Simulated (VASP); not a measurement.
# Ta2N (P-3m1) in VASP: notebook

Runs on Ta2N. Level: PBEsol. Tasks: single point.

Everything below comes from runs of VASP 6.6.1. Logs are shortened: lines on timing, memory, paths and dates and some standing lists are left out, and cuts for length are marked.

### 1 The cell of the first run

Symmetry: P-3m1, No. 164, trigonal system. The conventional cell has a = 2.979 Å, b = 2.979 Å, c = 4.726 Å, α = 90.00°, β = 90.00°, γ = 120.00°. Within 3.0 Å of Ta (site symmetry 3m) lie 3 N at 2.11 Å and 12 Ta at 2.86 to 2.99 Å. N (site symmetry -3m) has 6 Ta at 2.11 Å within 2.8 Å.

### 2 Single point, PBEsol

The input, INCAR:

```
SYSTEM = Ta2N
  PREC = Accurate
  ENCUT = 520
  EDIFF = 1E-7
  ISMEAR = -1
  SIGMA = 0.05
  LREAL = .False.
  LASPH = .True.
  NELM = 60
  ALGO = Normal
  ISIF = 2
  LWAVE = .False.
  LCHARG = .False.
  GGA = PS
  NBANDS = 20
```

The input, KPOINTS:

```
Automatic mesh
0
Gamma
  10 10 6
  0 0 0
```

The input, POSCAR:

```
Ta2N
1.0
    2.9789834533      0.0000000000      0.0000000000
   -1.4894917266      2.5798753480      0.0000000000
    0.0000000000      0.0000000000      4.7255409771
Ta N
2 1
Direct
    0.3333333333      0.6666666667      0.2582942787
    0.6666666667      0.3333333333      0.7417057213
    0.0000000000      0.0000000000      0.0000000000
```

Potentials or basis: VASP PAW PBE potentials, release 64 (Ta_pv, N).

Started as:

```
$ cat potpaw_PBE.64/Ta_pv/POTCAR potpaw_PBE.64/N/POTCAR > POTCAR
$ mpirun -np 1 vasp_std > vasp.out
```

OUTCAR:

```text
SYSTEM = Ta2N
   PREC = Accurate
   ENCUT = 520
   EDIFF = 1E-7
   ISMEAR = -1
   LREAL = .False.
   LASPH = .True.
   NELM = 60
   ISIF = 2
   GGA = PS

 ion  position               nearest neighbor table
   1  0.333  0.667  0.258-   3 2.11   3 2.11   3 2.11   2 2.86   2 2.86   2 2.86   2 2.99   2 2.99
                             2 2.99
   2  0.667  0.333  0.742-   3 2.11   3 2.11   3 2.11   1 2.86   1 2.86   1 2.86   1 2.99   1 2.99
                             1 2.99
   3  0.000  0.000  0.000-   1 2.11   2 2.11   1 2.11   2 2.11   2 2.11   1 2.11

  LATTYP: Found a hexagonal cell.
 ALAT       =     2.9789834533
 C/A-ratio  =     1.5862931269

  Lattice vectors:

 A1 = (   2.9789834533,   0.0000000000,   0.0000000000)
 A2 = (  -1.4894917266,   2.5798753480,   0.0000000000)
 A3 = (   0.0000000000,   0.0000000000,   4.7255409771)

Analysis of symmetry for initial positions (statically):
=====================================================================
 Subroutine PRICEL returns:
 Original cell was already a primitive cell.

 Routine SETGRP: Setting up the symmetry group for a
 hexagonal supercell.

 Subroutine GETGRP returns: Found 12 space group operations
 (whereof 12 operations were pure point group operations)
 out of a pool of 24 trial point group operations.

The static configuration has the point symmetry D_3d.

Analysis of symmetry for dynamics (positions and initial velocities):
=====================================================================
 Subroutine PRICEL returns:
 Original cell was already a primitive cell.

 Routine SETGRP: Setting up the symmetry group for a
 hexagonal supercell.

 Subroutine GETGRP returns: Found 12 space group operations
 (whereof 12 operations were pure point group operations)
 out of a pool of 24 trial point group operations.

The dynamic configuration has the point symmetry D_3d.

 Subroutine INISYM returns: Found 12 space group operations
 (whereof 12 operations are pure point group operations),
 and found     1 'primitive' translations

----------------------------------------------------------------------------------------

                                     Primitive cell

  volume of cell :      36.3177

  direct lattice vectors                    reciprocal lattice vectors
     2.978983453  0.000000000  0.000000000     0.335684980  0.193807813  0.000000000
    -1.489491727  2.579875348  0.000000000     0.000000000  0.387615627  0.000000000
     0.000000000  0.000000000  4.725540977     0.000000000  0.000000000  0.211615983

  length of vectors
     2.978983453  2.978983453  4.725540977     0.387615627  0.387615627  0.211615983

  position of ions in fractional coordinates (direct lattice)
     0.333333333  0.666666667  0.258294279
     0.666666667  0.333333333  0.741705721
     0.000000000  0.000000000  0.000000000

  ion indices of the primitive-cell ions
   primitive index   ion index
                 1           1
                 2           2
                 3           3

----------------------------------------------------------------------------------------

 KPOINTS: Automatic mesh

Automatic generation of k-mesh.
 Grid dimensions read from file:
 generate k-points for:   10   10    6

 Generating k-lattice:

  Cartesian coordinates                     Fractional coordinates (reciprocal lattice)
     0.033568498  0.019380781  0.000000000     0.100000000  0.000000000  0.000000000
     0.000000000  0.038761563  0.000000000     0.000000000  0.100000000  0.000000000
     0.000000000  0.000000000  0.035269331     0.000000000  0.000000000  0.166666667

  Length of vectors
     0.038761563  0.038761563  0.035269331

  Shift w.r.t. Gamma in fractional coordinates (k-lattice)
     0.000000000  0.000000000  0.000000000

 Subroutine IBZKPT returns following result:
 ===========================================

 Found     72 irreducible k-points:

 Following reciprocal coordinates:
            Coordinates               Weight
  0.000000  0.000000  0.000000      1.000000
  0.100000 -0.000000  0.000000      6.000000
  0.200000 -0.000000  0.000000      6.000000
  0.300000 -0.000000  0.000000      6.000000
  0.400000 -0.000000  0.000000      6.000000
  0.500000 -0.000000  0.000000      3.000000
[... 16 lines left out ...]
  0.000000  0.400000  0.166667      6.000000
  0.500000 -0.000000  0.166667      6.000000
 [... further k-points ...]
   k-points           NKPTS =     72   k-points in BZ     NKDIM =     72   number of bands    NBANDS=     20
   number of dos      NEDOS =    301   number of ions     NIONS =      3
   total plane-waves  NPLWV =  20736
   dimension x,y,z NGX =    24 NGY =   24 NGZ =   36
   dimension x,y,z NGXF=    48 NGYF=   48 NGZF=   72
   ions per type =               2   1
   NGX,Y,Z   is equivalent  to a cutoff of  13.39, 13.39, 12.66 a.u.
   NGXF,Y,Z  is equivalent  to a cutoff of  26.79, 26.79, 25.33 a.u.
 SYSTEM =  Ta2N
   PREC   = accura    normal or accurate (medium, high low for compatibility)
   ISTART =      0    job   : 0-new  1-cont  2-samecut
   ICHARG =      2    charge: 1-file 2-atom 10-const
   ISPIN  =      1    spin polarized calculation?
   LNONCOLLINEAR =      F non collinear calculations
   LSORBIT =      F    spin-orbit coupling
   LASPH  =      T    aspherical Exc in radial PAW
   ENCUT  =  520.0 eV  38.22 Ry    6.18 a.u.   5.54  5.54  8.79*2*pi/ulx,y,z
   NELM   =     60;   NELMIN=  2; NELMDL= -5     # of ELM steps
   EDIFF  = 0.1E-06   stopping-criterion for ELM
   LREAL  =      F    real-space projection
   EDIFFG = 0.1E-05   stopping-criterion for IOM
   NSW    =      0    number of steps for IOM
   IBRION =     -1    ionic relax: 0-MD 1-quasi-New 2-CG
   NFREE  =      0    steps in history (QN), initial steepest desc. (CG)
   ISIF   =      2    stress and relaxation
   ISYM   =      2    0-nonsym 1-usesym 2-fastsym
   POTIM  = 0.5000    time-step for ionic-motion
   TEBEG  =    0.0;   TEEND  =   0.0 temperature during run
   PSTRESS=    0.0 pullay stress
   NELECT =      27.0000    total number of electrons
   NUPDOWN=      -1.0000    fix difference up-down
   EMIN   =  10.00;   EMAX   =-10.00  energy-range for DOS
   EFERMI =   0.00;   METHOD = LEGACY
   ISMEAR =    -1;   SIGMA  =   0.05  broadening in eV -4-tet -1-fermi 0-gaus
   EFERMI_NEDOS =   21; number of points for ismear=-14 and -15
   IALGO  =     38    algorithm
   IMIX   =      4    mixing-type and parameters
     AMIX     =   0.40;   BMIX     =  1.00
     AMIX_MAG =   1.60;   BMIX_MAG =  1.00
  volume/ion in A,a.u.               =      12.11        81.69
  Fermi-wavevector in a.u.,A,eV,Ry     =   1.483053  2.802564 29.925277  2.199446
  Thomas-Fermi vector in A             =   2.596762
   LORBIT       =      0    0 simple, 1 ext, 2 COOP (PROOUT), +10 PAW based schemes
   GGA     = PS    functional components
   LHFCALC =     F    Hartree Fock is set to
   AEXX    =    0.0000 exact exchange contribution
   IVDW    =     0    specifies the selected vdW correction
   LEPSILON=     F    determine dielectric tensor
   LRPA    =     F    only Hartree local field effects (RPA)
 non-spin polarized calculation
  energy-cutoff  :      520.00
  volume of cell :       36.32
 maximum number of plane-waves:      1014
 NGX is ok and might be reduce to    24

 number of electron      26.9999998 magnetization

 Free energy of the ion-electron system (eV)
  ---------------------------------------------------
  ext. energy  EPLUGINS =         0.00000000
  ---------------------------------------------------
  free energy    TOTEN  =       -36.19631040 eV

  energy without entropy =      -36.18581918  energy(sigma->0) =      -36.19106479

 E-fermi :   8.4351     XC(G=0): -13.6140

 val. band max:        8.4210233708   @ k =   0.2000  -0.0000   0.0000
 cond. band min:       8.4608784284   @ k =   0.2000   0.1000   0.3333
 fundamental gap:      0.0398550576
 Fermi energy:         8.4351349176

 k-point     1 :       0.0000    0.0000    0.0000
  band No.  band energies     occupation
      1     -27.2646      2.00000
      2     -26.1182      2.00000
      3     -26.1182      2.00000
      4     -25.9457      2.00000
      5     -25.9457      2.00000
      6     -25.8477      2.00000
[... 12 lines left out ...]
     19       9.6476      0.00000
     20      14.2036      0.00000

 k-point     2 :       0.1000   -0.0000    0.0000
  band No.  band energies     occupation
      1     -27.2199      2.00000
      2     -26.2149      2.00000
      3     -26.1513      2.00000
      4     -26.0415      2.00000
      5     -25.9533      2.00000
      6     -25.8611      2.00000
[... 12 lines left out ...]
     19      10.5223      0.00000
     20      14.2840      0.00000

 k-point     3 :       0.2000   -0.0000    0.0000
  band No.  band energies     occupation
      1     -27.0947      2.00000
      2     -26.4648      2.00000
      3     -26.2762      2.00000
      4     -26.2311      2.00000
      5     -25.9790      2.00000
      6     -25.9087      2.00000
[... 12 lines left out ...]
     19      12.4453      0.00000
     20      13.9346      0.00000

 k-point     4 :       0.3000   -0.0000    0.0000
  band No.  band energies     occupation
      1     -26.9225      2.00000
      2     -26.7617      2.00000
      3     -26.5411      2.00000
      4     -26.3220      2.00000
      5     -26.0171      2.00000
      6     -25.9952      2.00000
[... 12 lines left out ...]
     19      13.3761      0.00000
     20      14.5416      0.00000

 k-point     5 :       0.4000   -0.0000    0.0000
  band No.  band energies     occupation
      1     -27.0212      2.00000
      2     -26.7470      2.00000
      3     -26.7091      2.00000
      4     -26.3915      2.00000
      5     -26.1085      2.00000
      6     -26.0507      2.00000
[... 12 lines left out ...]
     19      13.4122      0.00000
     20      14.1571      0.00000

 k-point     6 :       0.5000   -0.0000    0.0000
  band No.  band energies     occupation
      1     -27.1094      2.00000
      2     -26.8174      2.00000
      3     -26.6156      2.00000
      4     -26.4173      2.00000
      5     -26.1786      2.00000
      6     -26.0640      2.00000
[... 12 lines left out ...]
     19      13.4961      0.00000
     20      13.6639      0.00000

 k-point     7 :       0.1000    0.1000    0.0000
  band No.  band energies     occupation
      1     -27.1348      2.00000
      2     -26.3550      2.00000
      3     -26.2983      2.00000
      4     -26.1282      2.00000
      5     -25.9911      2.00000
      6     -25.8916      2.00000
[... 12 lines left out ...]
     19      12.0081      0.00000
     20      14.0702      0.00000
[... 277 lines left out ...]
 k-point    20 :       0.3000   -0.0000    0.1667
  band No.  band energies     occupation
      1     -26.9243      2.00000
      2     -26.7226      2.00000
      3     -26.5810      2.00000
      4     -26.3074      2.00000
      5     -26.0324      2.00000
      6     -25.9944      2.00000
[... 12 lines left out ...]
     19      13.4606      0.00000
     20      13.7358      0.00000

 k-point    21 :       0.0000    0.3000    0.1667
  band No.  band energies     occupation
      1     -27.0071      2.00000
      2     -26.6580      2.00000
      3     -26.5326      2.00000
      4     -26.2970      2.00000
      5     -26.0435      2.00000
      6     -26.0211      2.00000
[... 12 lines left out ...]
     19      12.8166      0.00000
     20      14.9045      0.00000

 k-point    22 :       0.4000   -0.0000    0.1667
  band No.  band energies     occupation
      1     -27.0470      2.00000
      2     -26.8450      2.00000
      3     -26.6078      2.00000
      4     -26.3722      2.00000
      5     -26.0811      2.00000
      6     -26.0712      2.00000
[... 12 lines left out ...]
     19      13.7636      0.00000
     20      14.2031      0.00000

 k-point    23 :       0.0000    0.4000    0.1667
  band No.  band energies     occupation
      1     -27.1077      2.00000
      2     -26.8060      2.00000
      3     -26.5575      2.00000
      4     -26.3666      2.00000
      5     -26.1070      2.00000
      6     -26.0772      2.00000
[... 12 lines left out ...]
     19      13.4112      0.00000
     20      15.5228      0.00000

 k-point    24 :       0.5000   -0.0000    0.1667
  band No.  band energies     occupation
      1     -27.1535      2.00000
      2     -26.8885      2.00000
      3     -26.5236      2.00000
      4     -26.3944      2.00000
      5     -26.1469      2.00000
      6     -26.0884      2.00000
[... 12 lines left out ...]
     19      13.8172      0.00000
     20      14.7489      0.00000

 [... further k-points ...]

------------------------ aborting loop because EDIFF is reached ----------------------------------------

  FORCE on cell =-STRESS in cart. coord.  units (eV):
  Direction    XX          YY          ZZ          XY          YZ          ZX
  --------------------------------------------------------------------------------------
  -------------------------------------------------------------------------------------
  Total        7.0154598      7.0154598      6.9978321      0.0000000     -0.0000000     -0.0000000
  in kB      309.4912486    309.4912486    308.7135960      0.0000000     -0.0000000     -0.0000000
  external PRESSURE =     309.2320310 kB  Pullay stress =       0.0000000 kB

 VOLUME and BASIS-vectors are now :
 -----------------------------------------------------------------------------
  energy-cutoff  :      520.00
  volume of cell :       36.32
      direct lattice vectors                 reciprocal lattice vectors
     2.978983453  0.000000000  0.000000000     0.335684980  0.193807813  0.000000000
    -1.489491727  2.579875348  0.000000000     0.000000000  0.387615627  0.000000000
     0.000000000  0.000000000  4.725540977     0.000000000  0.000000000  0.211615983

 POSITION                                       TOTAL-FORCE (eV/Angst)
 -----------------------------------------------------------------------------------
     -0.00000      1.71992      1.22058        -0.000000      0.000000      0.073971
      1.48949      0.85996      3.50496         0.000000     -0.000000     -0.073971
      0.00000      0.00000      0.00000         0.000000      0.000000      0.000000
 -----------------------------------------------------------------------------------
    total drift:                                0.000000     -0.000000      0.000000

  FREE ENERGIE OF THE ION-ELECTRON SYSTEM (eV)
  ---------------------------------------------------
  free  energy   TOTEN  =       -36.1963104027 eV

  energy  without entropy=      -36.1858191801  energy(sigma->0) =      -36.19106479
```

It took 37 s on 1 thread of Intel Xeon Platinum 8259CL at 2.50GHz (Skylake/Cascade Lake), shared host; peak memory 0.19 GiB.

Results:

* Free energy: -36.1963 eV
* Pressure: 30.9 GPa
* Largest force: 0.074 eV/Å
* Band gap on the k mesh: zero (an odd number of electrons rules out a gap without spin polarisation)

Forces in eV/Å, atoms in the order of the input:
```
Ta   0.000  0.000  0.074
Ta   0.000  0.000 -0.074
N    0.000  0.000  0.000
```

Caveat: the cell stands under pressure; the PAW data sets were made with another functional, which shifts forces and pressure a little; spin-orbit coupling is left out, which moves the levels of the heavy elements.

[end of part 1 of 2]

The gap in the log of VASP goes by the Fermi energy; the results here count the filled bands.